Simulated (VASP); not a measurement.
# C31N (a cell with a defect) in VASP: relaxation of the atoms with PBE

Aim: the relaxation of the atoms of C31N (a cell with a defect) with PBE.

Everything below comes from runs of VASP 6.6.1. Logs are shortened: lines on timing, memory, paths and dates and some standing lists are left out, and cuts for length are marked.

### Step 1. The cell of the first run

The cell holds a defect, 32 atoms: a = 6.183 Å, b = 6.183 Å, c = 6.183 Å, α = 109.47°, β = 109.47°, γ = 109.47°.

### Step 2. Relaxation of the atoms, PBE

File INCAR:

```
SYSTEM = C31N
  PREC = Accurate
  ENCUT = 520
  EDIFF = 1E-7
  ISMEAR = -1
  SIGMA = 0.05
  LREAL = Auto
  LASPH = .True.
  NELM = 120
  ALGO = Normal
  ISIF = 2
  LWAVE = .False.
  LCHARG = .False.
  GGA = PE
  IBRION = 2
  NSW = 100
  EDIFFG = -0.002
  GGA_COMPAT = .False.
  NELMIN = 4
```

File KPOINTS:

```
regular mesh
0
Gamma
  2 2 2
  0 0 0
```

File POSCAR:

```
C31N
1.0
   -3.5700000000      3.5700000000      3.5700000000
    3.5700000000     -3.5700000000      3.5700000000
    3.5700000000      3.5700000000     -3.5700000000
C N
31 1
Direct
    0.0035382000      0.0028150000      0.0058468000
    0.4982941000      0.2451932000      0.2479366000
    0.7471829000      0.5013285000      0.4969705000
    0.2467645000      0.4979186000      0.2469521000
    0.4990944000      0.7497317000      0.4987490000
    0.2473074000      0.2439944000      0.4988251000
    0.5023306000      0.5012118000      0.7543776000
    0.4999717000      0.4971751000      0.0016959000
    0.7474522000      0.7485432000      0.2500504000
    0.0008433000      0.7488486000      0.2494157000
    0.2550050000     -0.0015753000      0.4980866000
    0.7497592000      0.0048980000      0.2456971000
    0.0090046000      0.2562667000      0.5031223000
    0.7476076000      0.7513982000      0.5011496000
    0.0034113000     -0.0002784000      0.7541760000
    0.4977389000      0.0006213000      0.4945524000
    0.7488026000      0.2525622000      0.7487713000
    0.0017882000      0.2533241000      0.7466400000
    0.2471390000      0.4962958000     -0.0035925000
    0.7494412000      0.5007173000      0.7467844000
    0.0020112000      0.7513082000      0.0012408000
    0.7496959000      0.2514984000      0.0038334000
    0.0035603000      0.5018159000      0.2498361000
    0.0009073000      0.4980798000      0.4967290000
    0.2482856000      0.7477940000      0.7492753000
    0.5015253000      0.7543075000      0.7534573000
    0.7456666000      0.0002281000     -0.0021705000
    0.2484778000     -0.0019135000      0.7492529000
    0.5090546000      0.2564146000      0.0051004000
    0.2403102000      0.7481584000     -0.0022982000
    0.5064980000      0.0039059000      0.2590770000
    0.2533252000      0.2501989000      0.2538274000
```

Potentials or basis: VASP PAW PBE potentials, release 64 (C, N).

Command:

```
> cat potpaw_PBE.64/C/POTCAR potpaw_PBE.64/N/POTCAR > POTCAR
> mpirun -np 1 vasp_std > vasp.out
```

OUTCAR:

```text
SYSTEM = C31N
   PREC = Accurate
   ENCUT = 520
   EDIFF = 1E-7
   ISMEAR = -1
   LREAL = Auto
   LASPH = .True.
   NELM = 120
   ISIF = 2
   GGA = PE
   IBRION = 2
   NSW = 100
   EDIFFG = -0.002
   NELMIN = 4

 ion  position               nearest neighbor table
   1  0.004  0.003  0.006-  32 1.54  21 1.54  15 1.55  27 1.57
   2  0.498  0.245  0.248-  31 1.53  32 1.54  29 1.55   3 1.55
   3  0.747  0.501  0.497-  14 1.54  20 1.54   2 1.55  24 1.58
   4  0.247  0.498  0.247-  23 1.52  19 1.55   5 1.56  32 1.56
   5  0.499  0.750  0.499-  14 1.53   4 1.56  26 1.56  16 1.56
   6  0.247  0.244  0.499-  13 1.51  11 1.53  32 1.54   7 1.58
[... 24 lines left out ...]
  31  0.506  0.004  0.259-  16 1.48  12 1.53   2 1.53  30 1.62
  32  0.253  0.250  0.254-   1 1.54   2 1.54   6 1.54   4 1.56

  LATTYP: Found a body centered cubic cell.
 ALAT       =     7.1400000000

  Lattice vectors:

 A1 = (  -3.5700000000,   3.5700000000,   3.5700000000)
 A2 = (   3.5700000000,  -3.5700000000,   3.5700000000)
 A3 = (   3.5700000000,   3.5700000000,  -3.5700000000)

Analysis of symmetry for initial positions (statically):
=====================================================================
 Subroutine PRICEL returns:
 Original cell was already a primitive cell.

 Routine SETGRP: Setting up the symmetry group for a
 body centered cubic supercell.

 Subroutine GETGRP returns: Found  1 space group operations
 (whereof  1 operations were pure point group operations)
 out of a pool of 48 trial point group operations.

The static configuration has the point symmetry C_1 .

Analysis of symmetry for dynamics (positions and initial velocities):
=====================================================================
 Subroutine PRICEL returns:
 Original cell was already a primitive cell.

 Routine SETGRP: Setting up the symmetry group for a
 body centered cubic supercell.

 Subroutine GETGRP returns: Found  1 space group operations
 (whereof  1 operations were pure point group operations)
 out of a pool of 48 trial point group operations.

The dynamic configuration has the point symmetry C_1 .

 Subroutine INISYM returns: Found  1 space group operations
 (whereof  1 operations are pure point group operations),
 and found     1 'primitive' translations

----------------------------------------------------------------------------------------

                                     Primitive cell

  volume of cell :     181.9972

  direct lattice vectors                    reciprocal lattice vectors
    -3.570000000  3.570000000  3.570000000     0.000000000  0.140056022  0.140056022
     3.570000000 -3.570000000  3.570000000     0.140056022  0.000000000  0.140056022
     3.570000000  3.570000000 -3.570000000     0.140056022  0.140056022  0.000000000

  length of vectors
     6.183421383  6.183421383  6.183421383     0.198069126  0.198069126  0.198069126

  position of ions in fractional coordinates (direct lattice)
     0.003538200  0.002815000  0.005846800
     0.498294100  0.245193200  0.247936600
     0.747182900  0.501328500  0.496970500
     0.246764500  0.497918600  0.246952100
     0.499094400  0.749731700  0.498749000
     0.247307400  0.243994400  0.498825100
[... 24 lines left out ...]
     0.506498000  0.003905900  0.259077000
     0.253325200  0.250198900  0.253827400

  ion indices of the primitive-cell ions
   primitive index   ion index
                 1           1
                 2           2
                 3           3
                 4           4
                 5           5
                 6           6
[... 24 lines left out ...]
                31          31
                32          32

----------------------------------------------------------------------------------------

 KPOINTS: regular mesh

Automatic generation of k-mesh.
 Grid dimensions read from file:
 generate k-points for:    2    2    2

 Generating k-lattice:

  Cartesian coordinates                     Fractional coordinates (reciprocal lattice)
     0.000000000  0.070028011  0.070028011     0.500000000  0.000000000  0.000000000
     0.070028011  0.000000000  0.070028011     0.000000000  0.500000000  0.000000000
     0.070028011  0.070028011  0.000000000     0.000000000  0.000000000  0.500000000

  Length of vectors
     0.099034563  0.099034563  0.099034563

  Shift w.r.t. Gamma in fractional coordinates (k-lattice)
     0.000000000  0.000000000  0.000000000

 Subroutine IBZKPT returns following result:
 ===========================================

 Found      8 irreducible k-points:

 Following reciprocal coordinates:
            Coordinates               Weight
  0.000000  0.000000  0.000000      1.000000
  0.500000  0.000000  0.000000      1.000000
  0.000000  0.500000  0.000000      1.000000
  0.000000  0.000000  0.500000      1.000000
  0.500000  0.000000  0.500000      1.000000
  0.500000  0.500000  0.000000      1.000000
  0.000000  0.500000  0.500000      1.000000
  0.500000  0.500000  0.500000      1.000000
   k-points           NKPTS =      8   k-points in BZ     NKDIM =      8   number of bands    NBANDS=     81
   number of dos      NEDOS =    301   number of ions     NIONS =     32
   total plane-waves  NPLWV = 110592
   dimension x,y,z NGX =    48 NGY =   48 NGZ =   48
   dimension x,y,z NGXF=    96 NGYF=   96 NGZF=   96
   ions per type =              31   1
   NGX,Y,Z   is equivalent  to a cutoff of  12.91, 12.91, 12.91 a.u.
   NGXF,Y,Z  is equivalent  to a cutoff of  25.81, 25.81, 25.81 a.u.
 SYSTEM =  C31N
   PREC   = accura    normal or accurate (medium, high low for compatibility)
   ISTART =      0    job   : 0-new  1-cont  2-samecut
   ICHARG =      2    charge: 1-file 2-atom 10-const
   ISPIN  =      1    spin polarized calculation?
   LNONCOLLINEAR =      F non collinear calculations
   LSORBIT =      F    spin-orbit coupling
   LASPH  =      T    aspherical Exc in radial PAW
   ENCUT  =  520.0 eV  38.22 Ry    6.18 a.u.  11.50 11.50 11.50*2*pi/ulx,y,z
   NELM   =    120;   NELMIN=  4; NELMDL= -5     # of ELM steps
   EDIFF  = 0.1E-06   stopping-criterion for ELM
   LREAL  =      T    real-space projection
   EDIFFG = -.2E-02   stopping-criterion for IOM
   NSW    =    100    number of steps for IOM
   IBRION =      2    ionic relax: 0-MD 1-quasi-New 2-CG
   NFREE  =      1    steps in history (QN), initial steepest desc. (CG)
   ISIF   =      2    stress and relaxation
   ISYM   =      2    0-nonsym 1-usesym 2-fastsym
   POTIM  = 0.5000    time-step for ionic-motion
   TEBEG  =    0.0;   TEEND  =   0.0 temperature during run
   PSTRESS=    0.0 pullay stress
   NELECT =     129.0000    total number of electrons
   NUPDOWN=      -1.0000    fix difference up-down
   EMIN   =  10.00;   EMAX   =-10.00  energy-range for DOS
   EFERMI =   0.00;   METHOD = LEGACY
   ISMEAR =    -1;   SIGMA  =   0.05  broadening in eV -4-tet -1-fermi 0-gaus
   EFERMI_NEDOS =   21; number of points for ismear=-14 and -15
   IALGO  =     38    algorithm
   IMIX   =      4    mixing-type and parameters
     AMIX     =   0.40;   BMIX     =  1.00
     AMIX_MAG =   1.60;   BMIX_MAG =  1.00
  volume/ion in A,a.u.               =       5.69        38.38
  Fermi-wavevector in a.u.,A,eV,Ry     =   1.459654  2.758346 28.988425  2.130589
  Thomas-Fermi vector in A             =   2.576196
   LORBIT       =      0    0 simple, 1 ext, 2 COOP (PROOUT), +10 PAW based schemes
   GGA     = PE    functional components
   LHFCALC =     F    Hartree Fock is set to
   AEXX    =    0.0000 exact exchange contribution
   IVDW    =     0    specifies the selected vdW correction
   LEPSILON=     F    determine dielectric tensor
   LRPA    =     F    only Hartree local field effects (RPA)
 conjugate gradient relaxation of ions
 non-spin polarized calculation
  energy-cutoff  :      520.00
  volume of cell :      182.00
 maximum number of plane-waves:      4921
 NGX is ok and might be reduce to    48

--------------------------------------- Ionic step        1  -------------------------------------------

 number of electron     129.0000005 magnetization

 Free energy of the ion-electron system (eV)
  ---------------------------------------------------
  ext. energy  EPLUGINS =         0.00000000
  ---------------------------------------------------
  free energy    TOTEN  =      -285.06945534 eV

  energy without entropy =     -285.04726897  energy(sigma->0) =     -285.05836215

------------------------ aborting loop because EDIFF is reached ----------------------------------------

  FORCE on cell =-STRESS in cart. coord.  units (eV):
  Direction    XX          YY          ZZ          XY          YZ          ZX
  --------------------------------------------------------------------------------------
  -------------------------------------------------------------------------------------
  Total        3.9043399      3.4672012      3.9998637     -0.9449063     -0.2934030     -1.1795893
  in kB       34.3711100     30.5228434     35.2120362     -8.3183024     -2.5829168    -10.3842894
  external PRESSURE =      33.3686632 kB  Pullay stress =       0.0000000 kB
[... 179 lines left out ...]
  FREE ENERGIE OF THE ION-ELECTRON SYSTEM (eV)
  ---------------------------------------------------
  free  energy   TOTEN  =      -285.6950657388 eV

  energy  without entropy=     -285.6746762450  energy(sigma->0) =     -285.68487099

[... ionic steps 4 to 32 ...]

--------------------------------------- Ionic step       33  -------------------------------------------

 number of electron     129.0000027 magnetization

------------------------ aborting loop because EDIFF is reached ----------------------------------------

  FORCE on cell =-STRESS in cart. coord.  units (eV):
  Direction    XX          YY          ZZ          XY          YZ          ZX
  --------------------------------------------------------------------------------------
  -------------------------------------------------------------------------------------
  Total        3.2434856      3.2568986      3.2723528     -0.5440604     -0.5442724     -0.5117453
  in kB       28.5534058     28.6714846     28.8075328     -4.7895321     -4.7913977     -4.5050515
  external PRESSURE =      28.6774744 kB  Pullay stress =       0.0000000 kB
[... 117 lines left out ...]
  energy  without entropy=     -285.7642234108  energy(sigma->0) =     -285.76849272

--------------------------------------- Ionic step       35  -------------------------------------------

 number of electron     129.0000027 magnetization

 Free energy of the ion-electron system (eV)
  ---------------------------------------------------
  ext. energy  EPLUGINS =         0.00000000
  ---------------------------------------------------
  free energy    TOTEN  =      -285.77276265 eV

  energy without entropy =     -285.76422756  energy(sigma->0) =     -285.76849510

 E-fermi :  13.9068     XC(G=0): -13.2561

 val. band max:       13.7408953177   @ k =   0.5000   0.5000   0.5000
 cond. band min:      14.0767473026   @ k =   0.5000   0.5000   0.5000
 fundamental gap:      0.3358519849
 Fermi energy:        13.9068432543

 k-point     1 :       0.0000    0.0000    0.0000
  band No.  band energies     occupation
      1     -12.1234      2.00000
      2      -9.4667      2.00000
      3      -7.5130      2.00000
      4      -7.5129      2.00000
      5      -7.5072      2.00000
      6      -7.3163      2.00000
[... 621 lines left out ...]
     75      18.0829      0.00000
     76      18.0837      0.00000
 [bands above 76 left out]

------------------------ aborting loop because EDIFF is reached ----------------------------------------

  FORCE on cell =-STRESS in cart. coord.  units (eV):
  Direction    XX          YY          ZZ          XY          YZ          ZX
  --------------------------------------------------------------------------------------
  -------------------------------------------------------------------------------------
  Total        3.2517942      3.2483685      3.2744764     -0.5418008     -0.5307158     -0.5293102
  in kB       28.6265488     28.5963912     28.8262276     -4.7696396     -4.6720551     -4.6596811
  external PRESSURE =      28.6830559 kB  Pullay stress =       0.0000000 kB
[... 47 lines left out ...]
  FREE ENERGIE OF THE ION-ELECTRON SYSTEM (eV)
  ---------------------------------------------------
  free  energy   TOTEN  =      -285.7727626464 eV

  energy  without entropy=     -285.7642275624  energy(sigma->0) =     -285.76849510

 reached required accuracy - stopping structural energy minimisation
```

It took 1.6 h on 1 thread of Intel Xeon 8259CL, shared host; peak memory 0.36 GiB.

Results:

```
Free energy               : -285.7728 eV
Energy gained by relaxing : 22.0 meV/atom
Ionic steps               : 35
Pressure after relaxing   : 2.9 GPa
Band gap on the k mesh    : zero (an odd number of electrons rules out a gap without spin polarisation)
```

Stress tensor (GPa, compression positive):
```
 2.86 -0.48 -0.47
-0.48  2.86 -0.47
-0.47 -0.47  2.88
```

Step by step:
| step | energy change (eV) | largest force (eV/Å) | pressure (GPa) |
| --- | --- | --- | --- |
| 1 | 0.0000 | 2.7638 | 3.34 |
| 2 | 1.0641 | 5.1020 | 5.88 |
| 3 | -0.6256 | 0.6290 | 2.81 |
| 4 | -0.6653 | 0.5896 | 2.99 |
| 5 | -0.6858 | 0.2850 | 2.82 |
| 6 | -0.6939 | 0.2301 | 2.81 |
| 7 | -0.6972 | 0.1338 | 2.79 |
| 8 | -0.6999 | 0.1154 | 2.84 |
| 9 | -0.6999 | 0.1162 | 2.84 |
| 10 | -0.7016 | 0.0687 | 2.89 |
| 11 | -0.7016 | 0.0689 | 2.89 |
| 12 | -0.7021 | 0.0619 | 2.89 |
| 13 | -0.7021 | 0.0616 | 2.89 |
| 14 | -0.7024 | 0.0474 | 2.90 |
| 15 | -0.7024 | 0.0467 | 2.90 |
| 16 | -0.7027 | 0.0388 | 2.90 |
| 17 | -0.7027 | 0.0338 | 2.90 |
| 18 | -0.7029 | 0.0285 | 2.89 |
| 19 | -0.7030 | 0.0292 | 2.88 |
| 20 | -0.7031 | 0.0257 | 2.87 |
| 21 | -0.7032 | 0.0243 | 2.87 |
| 22 | -0.7033 | 0.0160 | 2.87 |
| 23 | -0.7033 | 0.0131 | 2.87 |
| 24 | -0.7033 | 0.0127 | 2.87 |
| 25 | -0.7033 | 0.0081 | 2.87 |
| 26 | -0.7033 | 0.0060 | 2.87 |
| 27 | -0.7033 | 0.0049 | 2.87 |
| 28 | -0.7033 | 0.0054 | 2.87 |
| 29 | -0.7033 | 0.0043 | 2.87 |
| 30 | -0.7033 | 0.0037 | 2.87 |
| 31 | -0.7033 | 0.0034 | 2.87 |
| 32 | -0.7033 | 0.0044 | 2.87 |
| 33 | -0.7033 | 0.0024 | 2.87 |
| 34 | -0.7033 | 0.0023 | 2.87 |
| 35 | -0.7033 | 0.0013 | 2.87 |

Final structure:
```xyz
32
Lattice="-3.5700 3.5700 3.5700 3.5700 -3.5700 3.5700 3.5700 3.5700 -3.5700" Properties=species:S:1:pos:R:3 pbc="T T T"
C     3.5625    3.5623    3.5641
C    -0.0310    1.8119    1.8141
C     0.8920    2.6752    2.6774
C     1.8121   -0.0311    1.8141
C     2.6754    0.8918    2.6774
C     1.8121    1.8119   -0.0291
C     2.6754    2.6752    0.8940
C     0.0013    0.0011    3.5688
C     0.8960    0.8958    4.4628
C     3.5725   -1.7867    1.7914
C     0.8916    2.6762   -0.8891
C    -1.7864    3.5723    1.7914
C     2.6764    0.8914   -0.8891
C     1.7821    1.7818    3.5705
C     2.6807    2.6805   -2.6687
C     0.0013    3.5665    0.0032
C     0.8958    4.4607    0.8977
C     3.5725    1.7895   -1.7846
C     0.8916   -0.8912    2.6784
C     1.7819    3.5683    1.7839
C     2.6807   -2.6707    2.6824
C    -1.7865    1.7894    3.5743
C     2.6763   -0.8912    0.8936
C     3.5667    0.0010    0.0033
C     4.4610    0.8956    0.8977
C     3.5686    1.7817    1.7839
C    -2.6705    2.6805    2.6824
C     1.7897    3.5722   -1.7846
C    -0.8910    0.8913    2.6784
C     1.7896   -1.7868    3.5743
C    -0.8910    2.6761    0.8936
N     0.8760    0.8758    0.8778
```

Levels at points of the mesh, in eV from the Fermi level:
```
           k point  band 62  band 63  band 64  band 65  band 66  band 67
(0.00, 0.00, 0.00)    -4.38    -4.36    -4.35    -0.80     0.34     0.34
(0.50, 0.00, 0.00)    -7.39    -5.21    -5.00     0.25     1.17     1.35
(0.00, 0.50, 0.00)    -7.39    -5.21    -5.00     0.25     1.17     1.35
(0.00, 0.00, 0.50)    -7.39    -5.21    -5.00     0.25     1.17     1.35
(0.50, 0.00, 0.50)    -7.34    -5.29    -4.95     0.31     1.15     1.23
(0.50, 0.50, 0.00)    -7.34    -5.29    -4.95     0.31     1.15     1.23
(0.00, 0.50, 0.50)    -7.34    -5.29    -4.95     0.31     1.15     1.23
(0.50, 0.50, 0.50)    -7.04    -7.02    -7.02    -0.73    -0.17    -0.17
```

Caveat: the k points lie up to 0.62 Å⁻¹ apart, too coarse for converged energies and pressures of a metal; an odd number of electrons without spin polarisation forces a metal; a magnetic or distorted state may lie lower.

The gap in the log of VASP goes by the Fermi energy; the results here count the filled bands.